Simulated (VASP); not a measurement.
# SrTiO3 (P4/mmm) in VASP: single point with LDA

Aim: the single point of SrTiO3 with LDA.

Program: VASP 6.6.1. These are calculated values, not measurements. Logs are shortened: lines on timing, memory, paths and dates and some standing lists are left out, and cuts for length are marked.

**1. The cell of the first run**

Symmetry: P4/mmm, No. 123, tetragonal system. The conventional cell has a = 3.962 Å, b = 3.962 Å, c = 3.728 Å, α = 90.00°, β = 90.00°, γ = 90.00°. Within 3.8 Å of Sr (site symmetry 4/mmm) lie 12 O at 2.72 to 2.80 Å and 8 Ti at 3.37 Å and 2 Sr at 3.73 Å. Within 2.5 Å of Ti (site symmetry 4/mmm) lie 6 O at 1.86 to 1.98 Å. Within 2.6 Å of O (site symmetry mmm) lie 2 Ti at 1.98 Å. Within 2.5 Å of O (site symmetry 4/mmm) lie 2 Ti at 1.86 Å.

**2. Single point, LDA**

Contents of INCAR:

```
SYSTEM = SrTiO3
ALGO = Normal
EDIFF = 1E-6
ENCUT = 600
GGA_COMPAT = .False.
ISIF = 2
ISMEAR = 0
LASPH = .True.
LCHARG = .False.
LREAL = .False.
LWAVE = .False.
NBANDS = 28
NELM = 120
PREC = Accurate
SIGMA = 0.02
```

Contents of KPOINTS:

```
k-points
0
Gamma
  9 9 9
  0 0 0
```

Contents of POSCAR:

```
SrTiO3
1.0
    3.9621891213      0.0000000000      0.0000000000
    0.0000000000      3.9621891213      0.0000000000
    0.0000000000      0.0000000000      3.7281143390
Sr Ti O
1 1 3
Direct
    0.0000000000      0.0000000000      0.0000000000
    0.5000000000      0.5000000000      0.5000000000
    0.0000000000      0.5000000000      0.5000000000
    0.5000000000      0.0000000000      0.5000000000
    0.5000000000      0.5000000000      0.0000000000
```

Potentials or basis: VASP PAW LDA potentials, release 64 (Sr_sv, Ti_sv, O).

Launch:

```console
$ cat potpaw_LDA.64/Sr_sv/POTCAR potpaw_LDA.64/Ti_sv/POTCAR potpaw_LDA.64/O/POTCAR > POTCAR
$ mpirun -np 1 vasp_std > vasp.out
```

OUTCAR:

```text
SYSTEM = SrTiO3
   EDIFF = 1E-6
   ENCUT = 600
   ISIF = 2
   ISMEAR = 0
   LASPH = .True.
   LREAL = .False.
   NELM = 120
   PREC = Accurate

 ion  position               nearest neighbor table
   1  0.000  0.000  0.000-   3 2.72   4 2.72   3 2.72   4 2.72   3 2.72   3 2.72   4 2.72   4 2.72
                             5 2.80   5 2.80   5 2.80   5 2.80   2 3.37   2 3.37   2 3.37   2 3.37
   2  0.500  0.500  0.500-   5 1.86   5 1.86   3 1.98   4 1.98   4 1.98   3 1.98   1 3.37   1 3.37
                             1 3.37   1 3.37   1 3.37   1 3.37   1 3.37   1 3.37
   3  0.000  0.500  0.500-   2 1.98   2 1.98   1 2.72   1 2.72   1 2.72   1 2.72
   4  0.500  0.000  0.500-   2 1.98   2 1.98   1 2.72   1 2.72   1 2.72   1 2.72
   5  0.500  0.500  0.000-   2 1.86   2 1.86   1 2.80   1 2.80   1 2.80   1 2.80

  LATTYP: Found a simple tetragonal cell.
 ALAT       =     3.9621891213
 C/A-ratio  =     0.9409228648

  Lattice vectors:

 A1 = (   3.9621891213,   0.0000000000,   0.0000000000)
 A2 = (   0.0000000000,   3.9621891213,   0.0000000000)
 A3 = (   0.0000000000,   0.0000000000,   3.7281143390)

Analysis of symmetry for initial positions (statically):
=====================================================================
 Subroutine PRICEL returns:
 Original cell was already a primitive cell.

 Routine SETGRP: Setting up the symmetry group for a
 simple tetragonal supercell.

 Subroutine GETGRP returns: Found 16 space group operations
 (whereof 16 operations were pure point group operations)
 out of a pool of 16 trial point group operations.

The static configuration has the point symmetry D_4h.

Analysis of symmetry for dynamics (positions and initial velocities):
=====================================================================
 Subroutine PRICEL returns:
 Original cell was already a primitive cell.

 Routine SETGRP: Setting up the symmetry group for a
 simple tetragonal supercell.

 Subroutine GETGRP returns: Found 16 space group operations
 (whereof 16 operations were pure point group operations)
 out of a pool of 16 trial point group operations.

The dynamic configuration has the point symmetry D_4h.

 Subroutine INISYM returns: Found 16 space group operations
 (whereof 16 operations are pure point group operations),
 and found     1 'primitive' translations

----------------------------------------------------------------------------------------

                                     Primitive cell

[... 98 lines left out ...]
   EDIFFG = 0.1E-04   stopping-criterion for IOM
   NSW    =      0    number of steps for IOM
   IBRION =     -1    ionic relax: 0-MD 1-quasi-New 2-CG
   NFREE  =      0    steps in history (QN), initial steepest desc. (CG)
   ISIF   =      2    stress and relaxation
   ISYM   =      2    0-nonsym 1-usesym 2-fastsym
   POTIM  = 0.5000    time-step for ionic-motion
   TEBEG  =    0.0;   TEEND  =   0.0 temperature during run
   PSTRESS=    0.0 pullay stress
   NELECT =      40.0000    total number of electrons
   NUPDOWN=      -1.0000    fix difference up-down
   EMIN   =  10.00;   EMAX   =-10.00  energy-range for DOS
   EFERMI =   0.00;   METHOD = LEGACY
   ISMEAR =     0;   SIGMA  =   0.02  broadening in eV -4-tet -1-fermi 0-gaus
   EFERMI_NEDOS =   21; number of points for ismear=-14 and -15
   IALGO  =     38    algorithm
   IMIX   =      4    mixing-type and parameters
     AMIX     =   0.40;   BMIX     =  1.00
     AMIX_MAG =   1.60;   BMIX_MAG =  1.00
  volume/ion in A,a.u.               =      11.71        78.99
  Fermi-wavevector in a.u.,A,eV,Ry     =   1.442032  2.725046 28.292728  2.079457
  Thomas-Fermi vector in A             =   2.560598
   LORBIT       =      0    0 simple, 1 ext, 2 COOP (PROOUT), +10 PAW based schemes
   GGA     = CA    functional components
   LHFCALC =     F    Hartree Fock is set to
   AEXX    =    0.0000 exact exchange contribution
   IVDW    =     0    specifies the selected vdW correction
   LEPSILON=     F    determine dielectric tensor
   LRPA    =     F    only Hartree local field effects (RPA)
 non-spin polarized calculation
 Gauss-broadening in eV      SIGMA  =   0.02
  energy-cutoff  :      600.00
  volume of cell :       58.53
 maximum number of plane-waves:      1986
 NGX is ok and might be reduce to    32

 number of electron      39.9999979 magnetization

 Free energy of the ion-electron system (eV)
  ---------------------------------------------------
  ext. energy  EPLUGINS =         0.00000000
  ---------------------------------------------------
  free energy    TOTEN  =       -44.05400572 eV

  energy without entropy =      -44.05400572  energy(sigma->0) =      -44.05400572

 E-fermi :   4.1876     XC(G=0): -11.8839

 val. band max:        3.9839060162   @ k =   0.4444   0.4444   0.4444
 cond. band min:       5.7301060389   @ k =   0.0000   0.0000   0.0000
 fundamental gap:      1.7462000227
 Fermi energy:         4.1875860544

 k-point     1 :       0.0000    0.0000    0.0000
  band No.  band energies     occupation
      1     -51.6238      2.00000
      2     -28.4206      2.00000
      3     -28.3523      2.00000
      4     -28.2660      2.00000
      5     -28.2660      2.00000
      6     -13.2496      2.00000
[... 733 lines left out ...]
     27      11.6093      0.00000
     28      12.5258      0.00000

 [... further k-points ...]

------------------------ aborting loop because EDIFF is reached ----------------------------------------

  FORCE on cell =-STRESS in cart. coord.  units (eV):
  Direction    XX          YY          ZZ          XY          YZ          ZX
  --------------------------------------------------------------------------------------
  -------------------------------------------------------------------------------------
  Total       -2.9076105     -2.9076105      3.3276538      0.0000000      0.0000000      0.0000000
  in kB      -79.5952573    -79.5952573     91.0938562      0.0000000      0.0000000      0.0000000
  external PRESSURE =     -22.6988862 kB  Pullay stress =       0.0000000 kB

 VOLUME and BASIS-vectors are now :
 -----------------------------------------------------------------------------
  energy-cutoff  :      600.00
  volume of cell :       58.53
      direct lattice vectors                 reciprocal lattice vectors
     3.962189121  0.000000000  0.000000000     0.252385732  0.000000000  0.000000000
     0.000000000  3.962189121  0.000000000     0.000000000  0.252385732  0.000000000
     0.000000000  0.000000000  3.728114339     0.000000000  0.000000000  0.268232117

 POSITION                                       TOTAL-FORCE (eV/Angst)
 -----------------------------------------------------------------------------------
      0.00000      0.00000      0.00000         0.000000      0.000000      0.000000
      1.98109      1.98109      1.86406         0.000000      0.000000      0.000000
      0.00000      1.98109      1.86406         0.000000      0.000000      0.000000
      1.98109      0.00000      1.86406         0.000000      0.000000      0.000000
      1.98109      1.98109      0.00000         0.000000      0.000000      0.000000
 -----------------------------------------------------------------------------------
    total drift:                                0.000000     -0.000000     -0.000000

  FREE ENERGIE OF THE ION-ELECTRON SYSTEM (eV)
  ---------------------------------------------------
  free  energy   TOTEN  =       -44.0540057182 eV

  energy  without entropy=      -44.0540057182  energy(sigma->0) =      -44.05400572
```

OSZICAR:

```text
N       E                     dE             d eps       ncg     rms          rms(c)
DAV:   1     0.457156289716E+03    0.45716E+03   -0.23322E+04  4200   0.176E+03
DAV:   2    -0.497350563496E+01   -0.46213E+03   -0.44070E+03  4708   0.468E+02
DAV:   3    -0.516978327897E+02   -0.46724E+02   -0.46331E+02  5684   0.143E+02
DAV:   4    -0.539496420028E+02   -0.22518E+01   -0.22468E+01  6476   0.269E+01
DAV:   5    -0.540048920679E+02   -0.55250E-01   -0.55239E-01  5676   0.358E+00    0.276E+01
DAV:   6    -0.442570566154E+02    0.97478E+01   -0.51408E+01  6020   0.647E+01    0.165E+01
DAV:   7    -0.441887037110E+02    0.68353E-01   -0.80373E+00  5564   0.217E+01    0.116E+01
DAV:   8    -0.441629014176E+02    0.25802E-01   -0.16985E+00  4988   0.137E+01    0.300E+00
DAV:   9    -0.440623860944E+02    0.10052E+00   -0.42367E-01  5140   0.663E+00    0.100E+00
DAV:  10    -0.440602707835E+02    0.21153E-02   -0.87834E-02  5360   0.205E+00    0.732E-01
DAV:  11    -0.440539964654E+02    0.62743E-02   -0.25117E-02  6208   0.158E+00    0.121E-01
DAV:  12    -0.440539892225E+02    0.72430E-05   -0.16947E-03  5016   0.380E-01    0.511E-02
DAV:  13    -0.440540132275E+02   -0.24005E-04   -0.18791E-04  5780   0.967E-02    0.393E-02
DAV:  14    -0.440540063534E+02    0.68742E-05   -0.39278E-05  6008   0.505E-02    0.162E-02
DAV:  15    -0.440540057182E+02    0.63514E-06   -0.41238E-06  4668   0.151E-02
   1 F= -.44054006E+02 E0= -.44054006E+02  d E =-.112317E-48
```

Wall time 1.8 min (1 thread of Intel Xeon 8481C, shared host); peak memory 0.27 GiB.

What came out:

| Property | Result |
| --- | --- |
| Free energy | -44.0540 eV |
| Pressure | -2.3 GPa |
| Band gap on the k mesh | 1.75 eV (least direct gap 2.00 eV) |

Stress tensor (GPa, compression positive):
```
-7.96  0.00  0.00
 0.00 -7.96  0.00
 0.00  0.00  9.11
```

Levels at points of the mesh, in eV from the valence-band top:
```
           k point  band 16  band 17  band 18  band 19  band 20  band 21  band 22  band 23  band 24  band 25
(0.00, 0.00, 0.00)    -1.24    -1.03    -0.34    -0.34    -0.25     1.75     1.86     1.86     4.26     4.63
```

Caveat: the stress differs along the axes, from -8 to 9 GPa.
